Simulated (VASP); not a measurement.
# InP (gw) (Imm2) in VASP: single point with PBEsol

Aim: the single point of InP (gw) with PBEsol.

All numbers are computed with VASP 6.6.1; they aren't measurements. Logs are shortened: lines on timing, memory, paths and dates and some standing lists are left out, and cuts for length are marked.

**1. The cell of the first run**

It takes space group Imm2 (No. 44, orthorhombic). The conventional cell has a = 4.157 Å, b = 4.199 Å, c = 5.846 Å, α = 90.00°, β = 90.00°, γ = 90.00°. Within 3.4 Å of In (site symmetry mm2) lie 4 P at 2.55 Å. Within 3.4 Å of P (site symmetry mm2) lie 4 In at 2.55 Å.

**2. Single point, PBEsol**

Input file INCAR:

```
SYSTEM = InP
  PREC = Accurate
  ENCUT = 500
  EDIFF = 1E-6
  ISMEAR = 0
  SIGMA = 0.01
  LREAL = .False.
  LASPH = .True.
  NELM = 120
  ALGO = Normal
  ISIF = 2
  LWAVE = .False.
  LCHARG = .False.
  GGA = PS
  NBANDS = 16
  GGA_COMPAT = .False.
```

Input file KPOINTS:

```
Automatic mesh
0
Gamma
  4 4 4
  0 0 0
```

Input file POSCAR:

```
InP
1.0
    0.0148241922      2.9540097728      2.9231044654
    2.9540097728      0.0148241922      2.9231044654
    2.9688339650      2.9688339650      0.0000000000
In P
1 1
Direct
    0.0008527032      0.0008527032     -0.0008527032
    0.2491472968      0.2491472968      0.2508527032
```

Potentials or basis: VASP PAW PBE potentials, release 64 (In_d, P).

On the command line:

```sh
$ cat potpaw_PBE.64/In_d/POTCAR potpaw_PBE.64/P/POTCAR > POTCAR
$ mpirun -np 1 vasp_std > vasp.out
```

OUTCAR:

```text
SYSTEM = InP
   PREC = Accurate
   ENCUT = 500
   EDIFF = 1E-6
   ISMEAR = 0
   LREAL = .False.
   LASPH = .True.
   NELM = 120
   ISIF = 2
   GGA = PS

 ion  position               nearest neighbor table
   1  0.001  0.001  0.999-   2 2.55   2 2.55   2 2.55   2 2.55
   2  0.249  0.249  0.251-   1 2.55   1 2.55   1 2.55   1 2.55

  LATTYP: Found a body centered orthorhombic cell.
 ALAT       =     4.1566361104
 B/A-ratio  =     1.0100872788
 C/A-ratio  =     1.4064760002

  Lattice vectors:

 A1 = (   2.9540097728,   0.0148241922,  -2.9231044654)
 A2 = (  -2.9540097728,  -0.0148241922,  -2.9231044654)
 A3 = (   0.0148241922,   2.9540097728,   2.9231044654)

Analysis of symmetry for initial positions (statically):
=====================================================================
 Subroutine PRICEL returns:
 Original cell was already a primitive cell.

 Routine SETGRP: Setting up the symmetry group for a
 body centered orthorhombic supercell.

 Subroutine GETGRP returns: Found  4 space group operations
 (whereof  4 operations were pure point group operations)
 out of a pool of  8 trial point group operations.

The static configuration has the point symmetry C_2v.

Analysis of symmetry for dynamics (positions and initial velocities):
=====================================================================
 Subroutine PRICEL returns:
 Original cell was already a primitive cell.

 Routine SETGRP: Setting up the symmetry group for a
 body centered orthorhombic supercell.

 Subroutine GETGRP returns: Found  4 space group operations
 (whereof  4 operations were pure point group operations)
 out of a pool of  8 trial point group operations.

The dynamic configuration has the point symmetry C_2v.

 Subroutine INISYM returns: Found  4 space group operations
 (whereof  4 operations are pure point group operations),
 and found     1 'primitive' translations

----------------------------------------------------------------------------------------

                                     Primitive cell

  volume of cell :      51.0138

  direct lattice vectors                    reciprocal lattice vectors
     0.014824192  2.954009773  2.923104465    -0.170115151  0.170115151  0.171051020
     2.954009773  0.014824192  2.923104465     0.170115151 -0.170115151  0.171051020
     2.968833965  2.968833965  0.000000000     0.168416289  0.168416289 -0.171051020

  length of vectors
[... 74 lines left out ...]
   NELM   =    120;   NELMIN=  2; NELMDL= -5     # of ELM steps
   EDIFF  = 0.1E-05   stopping-criterion for ELM
   LREAL  =      F    real-space projection
   EDIFFG = 0.1E-04   stopping-criterion for IOM
   NSW    =      0    number of steps for IOM
   IBRION =     -1    ionic relax: 0-MD 1-quasi-New 2-CG
   NFREE  =      0    steps in history (QN), initial steepest desc. (CG)
   ISIF   =      2    stress and relaxation
   ISYM   =      2    0-nonsym 1-usesym 2-fastsym
   POTIM  = 0.5000    time-step for ionic-motion
   TEBEG  =    0.0;   TEEND  =   0.0 temperature during run
   PSTRESS=    0.0 pullay stress
   NELECT =      18.0000    total number of electrons
   NUPDOWN=      -1.0000    fix difference up-down
   EMIN   =  10.00;   EMAX   =-10.00  energy-range for DOS
   EFERMI =   0.00;   METHOD = LEGACY
   ISMEAR =     0;   SIGMA  =   0.01  broadening in eV -4-tet -1-fermi 0-gaus
   EFERMI_NEDOS =   21; number of points for ismear=-14 and -15
   IALGO  =     38    algorithm
   IMIX   =      4    mixing-type and parameters
     AMIX     =   0.40;   BMIX     =  1.00
     AMIX_MAG =   1.60;   BMIX_MAG =  1.00
  volume/ion in A,a.u.               =      25.51       172.13
  Fermi-wavevector in a.u.,A,eV,Ry     =   1.156831  2.186094 18.208105  1.338258
  Thomas-Fermi vector in A             =   2.293448
   LORBIT       =      0    0 simple, 1 ext, 2 COOP (PROOUT), +10 PAW based schemes
   GGA     = PS    functional components
   LHFCALC =     F    Hartree Fock is set to
   AEXX    =    0.0000 exact exchange contribution
   IVDW    =     0    specifies the selected vdW correction
   LEPSILON=     F    determine dielectric tensor
   LRPA    =     F    only Hartree local field effects (RPA)
 non-spin polarized calculation
 Gauss-broadening in eV      SIGMA  =   0.01
  energy-cutoff  :      500.00
  volume of cell :       51.01
 maximum number of plane-waves:      1311
   NGX = 15   NGY = 15   NGZ = 15

 number of electron      18.0000005 magnetization

 Free energy of the ion-electron system (eV)
  ---------------------------------------------------
  ext. energy  EPLUGINS =         0.00000000
  ---------------------------------------------------
  free energy    TOTEN  =        -9.03799787 eV

  energy without entropy =       -9.03799787  energy(sigma->0) =       -9.03799787

 E-fermi :   5.0676     XC(G=0):  -9.4022

 val. band max:        5.0248891798   @ k =   0.0000   0.0000   0.0000
 cond. band min:       5.5169656850   @ k =   0.0000   0.0000   0.0000
 fundamental gap:      0.4920765052
 Fermi energy:         5.0675670875

 k-point     1 :       0.0000    0.0000    0.0000
  band No.  band energies     occupation
      1      -9.1821      2.00000
      2      -9.1815      2.00000
      3      -9.1773      2.00000
      4      -9.0355      2.00000
      5      -9.0342      2.00000
      6      -6.4691      2.00000
[... 319 lines left out ...]
      3      -9.0880      2.00000
      4      -9.0528      2.00000
      5      -9.0221      2.00000
      6      -4.0350      2.00000
[... 8 lines left out ...]
     15      16.0974      0.00000
     16      16.7994      0.00000

------------------------ aborting loop because EDIFF is reached ----------------------------------------

  FORCE on cell =-STRESS in cart. coord.  units (eV):
  Direction    XX          YY          ZZ          XY          YZ          ZX
  --------------------------------------------------------------------------------------
  -------------------------------------------------------------------------------------
  Total       -0.0904436     -0.0904436      0.0490262     -0.1336874      0.0000000      0.0000000
  in kB       -2.8405417     -2.8405417      1.5397540     -4.1986885      0.0000000      0.0000000
  external PRESSURE =      -1.3804431 kB  Pullay stress =       0.0000000 kB

 VOLUME and BASIS-vectors are now :
 -----------------------------------------------------------------------------
  energy-cutoff  :      500.00
  volume of cell :       51.01
      direct lattice vectors                 reciprocal lattice vectors
     0.014824192  2.954009773  2.923104465    -0.170115151  0.170115151  0.171051020
     2.954009773  0.014824192  2.923104465     0.170115151 -0.170115151  0.171051020
     2.968833965  2.968833965  0.000000000     0.168416289  0.168416289 -0.171051020

 POSITION                                       TOTAL-FORCE (eV/Angst)
 -----------------------------------------------------------------------------------
      2.96883      2.96883      0.00499        -0.000000     -0.000000     -0.002967
      1.48442      1.48442      1.45657         0.000000      0.000000      0.002967
 -----------------------------------------------------------------------------------
    total drift:                               -0.000006     -0.000006     -0.000296

  FREE ENERGIE OF THE ION-ELECTRON SYSTEM (eV)
  ---------------------------------------------------
  free  energy   TOTEN  =        -9.0379978680 eV

  energy  without entropy=       -9.0379978680  energy(sigma->0) =       -9.03799787
```

OSZICAR:

```text
N       E                     dE             d eps       ncg     rms          rms(c)
DAV:   1     0.110595741869E+03    0.11060E+03   -0.79932E+03   576   0.120E+03
DAV:   2    -0.178679811369E+01   -0.11238E+03   -0.10743E+03   624   0.294E+02
DAV:   3    -0.926437184562E+01   -0.74776E+01   -0.74362E+01   720   0.753E+01
DAV:   4    -0.946339048870E+01   -0.19902E+00   -0.19894E+00   784   0.131E+01
DAV:   5    -0.947228162481E+01   -0.88911E-02   -0.88910E-02   824   0.241E+00    0.538E+00
DAV:   6    -0.907747471500E+01    0.39481E+00   -0.59917E-01   944   0.135E+01    0.316E+00
DAV:   7    -0.903991391420E+01    0.37561E-01   -0.14316E-01   832   0.337E+00    0.111E+00
DAV:   8    -0.903754948027E+01    0.23644E-02   -0.15365E-02   768   0.142E+00    0.308E-01
DAV:   9    -0.903788634638E+01   -0.33687E-03   -0.12412E-03   736   0.376E-01    0.145E-01
DAV:  10    -0.903796400733E+01   -0.77661E-04   -0.17521E-04   904   0.165E-01    0.932E-02
DAV:  11    -0.903799896529E+01   -0.34958E-04   -0.49755E-05   696   0.799E-02    0.296E-02
DAV:  12    -0.903799774469E+01    0.12206E-05   -0.55831E-06   728   0.241E-02    0.101E-02
DAV:  13    -0.903799786795E+01   -0.12326E-06   -0.79249E-07   608   0.448E-03
   1 F= -.90379979E+01 E0= -.90379979E+01  d E =-.108390E-11
```

stdout:

```text
POSCAR found type information on POSCAR InP
 POSCAR found :  2 types and       2 ions
 scaLAPACK will be used
 -----------------------------------------------------------------------------
|                                                                             |
|                                                                             |
|     You enforced a specific xc type in the INCAR file but a different       |
|     I HOPE YOU KNOW WHAT YOU ARE DOING!                                     |
|                                                                             |
 -----------------------------------------------------------------------------

 LDA part: xc-table for (Slater+PW92), standard interpolation
 POSCAR, INCAR and KPOINTS ok, starting setup
 FFT: planning ... GRIDC
 FFT: planning ... GRID_SOFT
 FFT: planning ... GRID
 WAVECAR not read
 entering main loop
```

Wall time 22 s (1 thread of Intel Xeon 8259CL, shared host); peak memory 0.17 GiB.

What came out:

* Free energy: -9.0380 eV
* Pressure: -0.1 GPa
* Band gap on the k mesh: 0.49 eV, direct

Forces in eV/Å, atoms in the order of the input:
```
In   0.000  0.000 -0.003
P    0.000  0.000  0.003
```

Stress tensor (GPa, compression positive):
```
-0.28 -0.42  0.00
-0.42 -0.28  0.00
 0.00  0.00  0.15
```

Levels at points of the mesh, in eV from the valence-band top:
```tsv
k point	band 7	band 8	band 9	band 10	band 11	band 12
(0.00, 0.00, 0.00)	-0.08	-0.02	0.00	0.49	3.90	3.94
(0.50, 0.00, 0.00)	-5.77	-1.07	-0.97	1.27	4.60	4.69
(0.50, 0.50, 0.00)	-5.77	-2.44	-2.34	1.54	2.06	9.04
(0.00, 0.00, 0.50)	-5.80	-1.00	-0.97	1.36	4.67	4.72
(0.50, 0.00, 0.50)	-5.84	-2.33	-2.33	1.61	2.14	8.92
```

Caveat: the k points lie up to 0.46 Å⁻¹ apart; the PAW data sets were made with another functional, which shifts forces and pressure a little; spin-orbit coupling is left out, which moves the levels of the heavy elements.
